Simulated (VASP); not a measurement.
# TlH4 (Fd-3m) in VASP: relaxation of cell and atoms with PBE

Aim: the relaxation of cell and atoms of TlH4 with PBE.

Everything below comes from runs of VASP 6.6.1. Logs are shortened: lines on timing, memory, paths and dates and some standing lists are left out, and cuts for length are marked.

## Step 1: The cell of the first run

Symmetry: Fd-3m, No. 227, cubic system. The conventional cell has a = 7.911 Å, b = 7.911 Å, c = 7.911 Å, α = 90.00°, β = 90.00°, γ = 90.00°. Within 2.7 Å of Tl (site symmetry -43m) lie 4 H at 2.02 Å. Within 2.7 Å of H (site symmetry 3m) lie 1 Tl at 2.02 Å and 3 H at 2.29 Å.

The cell was generated, and may not be a known phase.

## Step 2: Relaxation of cell and atoms, PBE

Contents of INCAR:

```
SYSTEM = TlH4
PREC = Accurate ; ENCUT = 1230
EDIFF = 1E-7 ; ISMEAR = 0
SIGMA = 0.1 ; LREAL = .False.
LASPH = .True. ; NELM = 120
ALGO = Normal ; ISIF = 3
LWAVE = .False. ; LCHARG = .False.
GGA = PE ; IBRION = 2
NSW = 90 ; EDIFFG = -0.04
GGA_COMPAT = .False. ; NELMIN = 4
```

Contents of KPOINTS:

```
Automatic mesh
0
Gamma
  4 4 4
  0 0 0
```

Contents of POSCAR:

```
TlH4
1.0
    0.0000000000      3.9556804000      3.9556804000
    3.9556804000      0.0000000000      3.9556804000
    3.9556804000      3.9556804000      0.0000000000
Tl H
2 8
Direct
    0.5000000000      0.5000000000      0.5000000000
    0.7500000000      0.7500000000      0.7500000000
    0.8974584700      0.8974584700      0.8974584700
    0.8974584700      0.8974584700      0.3076246000
    0.8974584700      0.3076246000      0.8974584700
    0.3076246000      0.8974584700      0.8974584700
    0.3525415300      0.3525415300      0.9423754000
    0.3525415300      0.3525415300      0.3525415300
    0.3525415300      0.9423754000      0.3525415300
    0.9423754000      0.3525415300      0.3525415300
```

Potentials or basis: VASP PAW PBE potentials, release 64 (Tl_d, H_h).

The run is started by

```sh
$ cat potpaw_PBE.64/Tl_d/POTCAR potpaw_PBE.64/H_h/POTCAR > POTCAR
$ mpirun -np 1 vasp_std > vasp.out
```

OUTCAR:

```text
SYSTEM = TlH4
   PREC = Accurate
   ENCUT = 1230
   EDIFF = 1E-7
   ISMEAR = 0
   LREAL = .False.
   LASPH = .True.
   NELM = 120
   ISIF = 3
   GGA = PE
   IBRION = 2
   NSW = 90
   EDIFFG = -0.04
   NELMIN = 4

 ion  position               nearest neighbor table
   1  0.500  0.500  0.500-   7 2.02   9 2.02  10 2.02   8 2.02   2 3.43   2 3.43   2 3.43   2 3.43

   2  0.750  0.750  0.750-   4 2.02   5 2.02   6 2.02   3 2.02   1 3.43   1 3.43   1 3.43   1 3.43

   3  0.897  0.897  0.897-   2 2.02
   4  0.897  0.897  0.308-   2 2.02
   5  0.897  0.308  0.897-   2 2.02
   6  0.308  0.897  0.897-   2 2.02
   7  0.353  0.353  0.942-   1 2.02
   8  0.353  0.353  0.353-   1 2.02
   9  0.353  0.942  0.353-   1 2.02
  10  0.942  0.353  0.353-   1 2.02

  LATTYP: Found a face centered cubic cell.
 ALAT       =     7.9113608000

  Lattice vectors:

 A1 = (   0.0000000000,   3.9556804000,   3.9556804000)
 A2 = (   3.9556804000,   0.0000000000,   3.9556804000)
 A3 = (   3.9556804000,   3.9556804000,   0.0000000000)

Analysis of symmetry for initial positions (statically):
=====================================================================
 Subroutine PRICEL returns:
 Original cell was already a primitive cell.

 Routine SETGRP: Setting up the symmetry group for a
 face centered cubic supercell.

 Subroutine GETGRP returns: Found 48 space group operations
 (whereof 24 operations were pure point group operations)
 out of a pool of 48 trial point group operations.

The static configuration has the point symmetry T_d .
 The point group associated with its full space group is O_h .

Analysis of symmetry for dynamics (positions and initial velocities):
=====================================================================
 Subroutine PRICEL returns:
 Original cell was already a primitive cell.

 Routine SETGRP: Setting up the symmetry group for a
 face centered cubic supercell.

 Subroutine GETGRP returns: Found 48 space group operations
 (whereof 24 operations were pure point group operations)
 out of a pool of 48 trial point group operations.

The dynamic configuration has the point symmetry T_d .
 The point group associated with its full space group is O_h .

 Subroutine INISYM returns: Found 48 space group operations
 (whereof 24 operations are pure point group operations),
 and found     1 'primitive' translations

----------------------------------------------------------------------------------------

                                     Primitive cell

  volume of cell :     123.7923

  direct lattice vectors                    reciprocal lattice vectors
     0.000000000  3.955680400  3.955680400    -0.126400505  0.126400505  0.126400505
     3.955680400  0.000000000  3.955680400     0.126400505 -0.126400505  0.126400505
     3.955680400  3.955680400  0.000000000     0.126400505  0.126400505 -0.126400505

  length of vectors
     5.594176870  5.594176870  5.594176870     0.218932097  0.218932097  0.218932097

  position of ions in fractional coordinates (direct lattice)
     0.500000000  0.500000000  0.500000000
     0.750000000  0.750000000  0.750000000
     0.897458470  0.897458470  0.897458470
     0.897458470  0.897458470  0.307624600
     0.897458470  0.307624600  0.897458470
     0.307624600  0.897458470  0.897458470
     0.352541530  0.352541530  0.942375400
     0.352541530  0.352541530  0.352541530
     0.352541530  0.942375400  0.352541530
     0.942375400  0.352541530  0.352541530

  ion indices of the primitive-cell ions
   primitive index   ion index
                 1           1
                 2           2
                 3           3
                 4           4
                 5           5
                 6           6
                 7           7
                 8           8
                 9           9
                10          10

----------------------------------------------------------------------------------------

 KPOINTS: Automatic mesh

Automatic generation of k-mesh.
 Grid dimensions read from file:
 generate k-points for:    4    4    4

 Generating k-lattice:

  Cartesian coordinates                     Fractional coordinates (reciprocal lattice)
    -0.031600126  0.031600126  0.031600126     0.250000000  0.000000000  0.000000000
     0.031600126 -0.031600126  0.031600126     0.000000000  0.250000000  0.000000000
     0.031600126  0.031600126 -0.031600126     0.000000000  0.000000000  0.250000000

  Length of vectors
     0.054733024  0.054733024  0.054733024

  Shift w.r.t. Gamma in fractional coordinates (k-lattice)
     0.000000000  0.000000000  0.000000000

 Subroutine IBZKPT returns following result:
 ===========================================

 Found      8 irreducible k-points:

 Following reciprocal coordinates:
            Coordinates               Weight
  0.000000  0.000000  0.000000      1.000000
  0.250000  0.000000  0.000000      8.000000
  0.500000  0.000000  0.000000      4.000000
  0.250000  0.250000  0.000000      6.000000
  0.500000  0.250000  0.000000     24.000000
 -0.250000  0.250000  0.000000     12.000000
  0.500000  0.500000  0.000000      3.000000
 -0.250000  0.500000  0.250000      6.000000
   k-points           NKPTS =      8   k-points in BZ     NKDIM =      8   number of bands    NBANDS=     23
   number of dos      NEDOS =    301   number of ions     NIONS =     10
   total plane-waves  NPLWV = 262144
   dimension x,y,z NGX =    64 NGY =   64 NGZ =   64
   dimension x,y,z NGXF=   128 NGYF=  128 NGZF=  128
   ions per type =               2   8
   NGX,Y,Z   is equivalent  to a cutoff of  19.02, 19.02, 19.02 a.u.
   NGXF,Y,Z  is equivalent  to a cutoff of  38.04, 38.04, 38.04 a.u.
 SYSTEM =  TlH4
   PREC   = accura    normal or accurate (medium, high low for compatibility)
   ISTART =      0    job   : 0-new  1-cont  2-samecut
   ICHARG =      2    charge: 1-file 2-atom 10-const
   ISPIN  =      1    spin polarized calculation?
   LNONCOLLINEAR =      F non collinear calculations
   LSORBIT =      F    spin-orbit coupling
   LASPH  =      T    aspherical Exc in radial PAW
   ENCUT  = 1230.0 eV  90.40 Ry    9.51 a.u.  16.00 16.00 16.00*2*pi/ulx,y,z
   NELM   =    120;   NELMIN=  4; NELMDL= -5     # of ELM steps
   EDIFF  = 0.1E-06   stopping-criterion for ELM
   LREAL  =      F    real-space projection
   EDIFFG = -.4E-01   stopping-criterion for IOM
   NSW    =     90    number of steps for IOM
   IBRION =      2    ionic relax: 0-MD 1-quasi-New 2-CG
   NFREE  =      1    steps in history (QN), initial steepest desc. (CG)
   ISIF   =      3    stress and relaxation
   ISYM   =      2    0-nonsym 1-usesym 2-fastsym
   POTIM  = 0.5000    time-step for ionic-motion
   TEBEG  =    0.0;   TEEND  =   0.0 temperature during run
   PSTRESS=    0.0 pullay stress
   NELECT =      34.0000    total number of electrons
   NUPDOWN=      -1.0000    fix difference up-down
   EMIN   =  10.00;   EMAX   =-10.00  energy-range for DOS
   EFERMI =   0.00;   METHOD = LEGACY
   ISMEAR =     0;   SIGMA  =   0.10  broadening in eV -4-tet -1-fermi 0-gaus
   EFERMI_NEDOS =   21; number of points for ismear=-14 and -15
   IALGO  =     38    algorithm
   IMIX   =      4    mixing-type and parameters
     AMIX     =   0.40;   BMIX     =  1.00
     AMIX_MAG =   1.60;   BMIX_MAG =  1.00
  volume/ion in A,a.u.               =      12.38        83.54
  Fermi-wavevector in a.u.,A,eV,Ry     =   1.064151  2.010954 15.407475  1.132417
  Thomas-Fermi vector in A             =   2.199660
   LORBIT       =      0    0 simple, 1 ext, 2 COOP (PROOUT), +10 PAW based schemes
   GGA     = PE    functional components
   LHFCALC =     F    Hartree Fock is set to
   AEXX    =    0.0000 exact exchange contribution
   IVDW    =     0    specifies the selected vdW correction
   LEPSILON=     F    determine dielectric tensor
   LRPA    =     F    only Hartree local field effects (RPA)
 conjugate gradient relaxation of ions
 non-spin polarized calculation
 Gauss-broadening in eV      SIGMA  =   0.10
  energy-cutoff  :     1230.00
  volume of cell :      123.79
 maximum number of plane-waves:     12180
   NGX = 31   NGY = 31   NGZ = 31

--------------------------------------- Ionic step        1  -------------------------------------------

 number of electron      34.0000002 magnetization

 Free energy of the ion-electron system (eV)
  ---------------------------------------------------
  ext. energy  EPLUGINS =         0.00000000
  ---------------------------------------------------
  free energy    TOTEN  =       -21.38817259 eV

  energy without entropy =      -21.36489252  energy(sigma->0) =      -21.37653255

------------------------ aborting loop because EDIFF is reached ----------------------------------------

  FORCE on cell =-STRESS in cart. coord.  units (eV):
  Direction    XX          YY          ZZ          XY          YZ          ZX
  --------------------------------------------------------------------------------------
  -------------------------------------------------------------------------------------
  Total       -5.1929823     -5.1929823     -5.1929823      0.0000000      0.0000000      0.0000000
  in kB      -67.2099918    -67.2099918    -67.2099918      0.0000000      0.0000000      0.0000000
  external PRESSURE =     -67.2099918 kB  Pullay stress =       0.0000000 kB

 VOLUME and BASIS-vectors are now :
 -----------------------------------------------------------------------------
  energy-cutoff  :     1230.00
  volume of cell :      123.79
      direct lattice vectors                 reciprocal lattice vectors
     0.000000000  3.955680400  3.955680400    -0.126400505  0.126400505  0.126400505
     3.955680400  0.000000000  3.955680400     0.126400505 -0.126400505  0.126400505
     3.955680400  3.955680400  0.000000000     0.126400505  0.126400505 -0.126400505
[... 178 lines left out ...]
 -----------------------------------------------------------------------------------
      3.77171      3.77171      3.77171        -0.000000     -0.000000     -0.000000
      5.65757      5.65757      5.65757        -0.000000     -0.000000     -0.000000
      6.73508      6.73508      6.73508        -0.027007     -0.027007     -0.027007
      4.58007      4.58007      6.73508         0.027007      0.027007     -0.027007
      4.58007      6.73508      4.58007         0.027007     -0.027007      0.027007
      6.73508      4.58007      4.58007        -0.027007      0.027007      0.027007
      4.84922      4.84922      2.69421        -0.027007     -0.027007      0.027007
      2.69421      2.69421      2.69421         0.027007      0.027007      0.027007
      4.84922      2.69421      4.84922        -0.027007      0.027007     -0.027007
      2.69421      4.84922      4.84922         0.027007     -0.027007     -0.027007
 -----------------------------------------------------------------------------------
    total drift:                               -0.000000     -0.000000     -0.000000

  FREE ENERGIE OF THE ION-ELECTRON SYSTEM (eV)
  ---------------------------------------------------
  free  energy   TOTEN  =       -21.9641448705 eV

  energy  without entropy=      -21.9423798381  energy(sigma->0) =      -21.95326235

--------------------------------------- Ionic step        6  -------------------------------------------

 number of electron      34.0000000 magnetization

 Free energy of the ion-electron system (eV)
  ---------------------------------------------------
  ext. energy  EPLUGINS =         0.00000000
  ---------------------------------------------------
  free energy    TOTEN  =       -21.97029679 eV

  energy without entropy =      -21.94867767  energy(sigma->0) =      -21.95948723

 E-fermi :   1.1336     XC(G=0):  -8.9962

 val. band max:        1.1173766027   @ k =   0.5000   0.2500   0.0000
 cond. band min:       1.5153745244   @ k =  -0.2500   0.2500   0.0000
 fundamental gap:      0.3979979216
 Fermi energy:         1.1335823211

 k-point     1 :       0.0000    0.0000    0.0000
  band No.  band energies     occupation
      1      -9.6309      2.00000
      2      -9.6309      2.00000
      3      -9.6309      2.00000
      4      -9.3931      2.00000
      5      -9.3931      2.00000
      6      -9.3931      2.00000
[... 15 lines left out ...]
     22       5.2742      0.00000
     23       5.2742      0.00000
[... 202 lines left out ...]
 POSITION                                       TOTAL-FORCE (eV/Angst)
 -----------------------------------------------------------------------------------
      3.78324      3.78324      3.78324        -0.000000     -0.000000     -0.000000
      5.67487      5.67487      5.67487        -0.000000     -0.000000     -0.000000
      6.74947      6.74947      6.74947        -0.018201     -0.018201     -0.018201
      4.60026      4.60026      6.74947         0.018201      0.018201     -0.018201
      4.60026      6.74947      4.60026         0.018201     -0.018201      0.018201
      6.74947      4.60026      4.60026        -0.018201      0.018201      0.018201
      4.85785      4.85785      2.70864        -0.018201     -0.018201      0.018201
      2.70864      2.70864      2.70864         0.018201      0.018201      0.018201
      4.85785      2.70864      4.85785        -0.018201      0.018201     -0.018201
      2.70864      4.85785      4.85785         0.018201     -0.018201     -0.018201
 -----------------------------------------------------------------------------------
    total drift:                               -0.000000      0.000000      0.000000

  FREE ENERGIE OF THE ION-ELECTRON SYSTEM (eV)
  ---------------------------------------------------
  free  energy   TOTEN  =       -21.9702967862 eV

  energy  without entropy=      -21.9486776689  energy(sigma->0) =      -21.95948723

 reached required accuracy - stopping structural energy minimisation
```

Wall time 11 min (1 thread of AMD EPYC 7R43 (Zen 3), shared host); peak memory 0.61 GiB.

Results:

```yaml
Free_energy: -21.9703 eV
Relaxed_volume: 10.83 Å³/atom
Relaxed_cell: a = 5.350 Å, b = 5.350 Å, c = 5.350 Å, α = 60.00°, β = 60.00°, γ = 60.00°
Space_group_after_relaxing_to_0.1_Å: Fd-3m (No. 227)
Energy_gained_by_relaxing: 58.2 meV/atom
Ionic_steps: 6
Pressure_after_relaxing: 0.5 GPa
Largest_force_after_relaxing: 0.032 eV/Å
Band_gap_on_the_k_mesh: zero (bands 17 and 18 overlap by 1.35 eV)
```

Forces on the atoms (eV/Å):
```
Tl   0.000  0.000  0.000
Tl   0.000  0.000  0.000
H   -0.018 -0.018 -0.018
H    0.018  0.018 -0.018
H    0.018 -0.018  0.018
H   -0.018  0.018  0.018
H   -0.018 -0.018  0.018
H    0.018  0.018  0.018
H   -0.018  0.018 -0.018
H    0.018 -0.018 -0.018
```

The path:
| step | energy change (eV) | largest force (eV/Å) | pressure (GPa) | volume (Å³) |
| --- | --- | --- | --- | --- |
| 1 | 0.0000 | 0.6432 | -6.72 | 123.79 |
| 2 | -0.4341 | 0.3979 | -3.74 | 114.72 |
| 3 | -0.5738 | 0.0688 | 0.20 | 107.30 |
| 4 | -0.5737 | 0.0516 | 0.40 | 106.98 |
| 5 | -0.5760 | 0.0468 | 0.42 | 107.31 |
| 6 | -0.5821 | 0.0315 | 0.48 | 108.30 |

Final structure:
```xyz
10
Lattice="0.0000 3.7832 3.7832 3.7832 0.0000 3.7832 3.7832 3.7832 0.0000" Properties=species:S:1:pos:R:3 pbc="T T T"
Tl    3.7832    3.7832    3.7832
Tl    5.6749    5.6749    5.6749
H     6.7495    6.7495    6.7495
H     4.6003    4.6003    6.7495
H     4.6003    6.7495    4.6003
H     6.7495    4.6003    4.6003
H     4.8579    4.8579    2.7086
H     2.7086    2.7086    2.7086
H     4.8579    2.7086    4.8579
H     2.7086    4.8579    4.8579
```

Caveat: spin-orbit coupling is left out, which moves the levels of the heavy elements.

The gap in the log of VASP goes by the Fermi energy; the results here count the filled bands.